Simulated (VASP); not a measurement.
A run of VASP 6.6.1:

The input INCAR:

```
PREC     = Accurate       # precision mode
ENCUT    = 520            # plane-wave cutoff, eV
EDIFF    = 1E-7           # SCF threshold, eV
ISMEAR   = -1             # smearing method
SIGMA    = 0.1            # smearing width, eV
LREAL    = False          # projectors in reciprocal space
LASPH    = True           # aspherical terms in the spheres
NELM     = 80             # most SCF steps
ALGO     = Normal         # electronic algorithm
ISIF     = 2              # what is computed and relaxed
LWAVE    = False          # write WAVECAR
LCHARG   = False          # write CHGCAR
GGA      = RP             # functional
NBANDS   = 36             # bands
```

File KPOINTS:

```
regular mesh
0
Gamma
  13 13 4
```

File POSCAR:

```
Ru
1.0
    2.7234223836      0.0000000000      0.0000000000
   -1.3617111918      2.3585529694      0.0000000000
    0.0000000000      0.0000000000      8.7429667378
Ru
4
Direct
    0.0000000000      0.0000000000      1.0000000000
    0.0000000000      0.0000000000      0.5000000000
    0.3333333333      0.6666666667      0.2500000000
    0.6666666667      0.3333333333      0.7500000000
```

Potentials or basis: VASP PAW PBE potentials, release 64 (Ru_pv).

The run is started by

```bash
$ cat potpaw_PBE.64/Ru_pv/POTCAR > POTCAR
$ mpirun -np 1 vasp_std > vasp.out
```

Hardware: 1 thread of Intel(R) Xeon(R) Platinum 8259CL CPU @ 2.50GHz (Skylake/Cascade Lake), with other jobs on the host.

Question: Estimate the wall time of this run.

Answer: Run time: 110 s on 1 thread of Intel(R) Xeon(R) Platinum 8259CL CPU @ 2.50GHz (Skylake/Cascade Lake), with other jobs on the host, peak memory 0.23 GiB. Counts: scf iterations 16, k points 63.
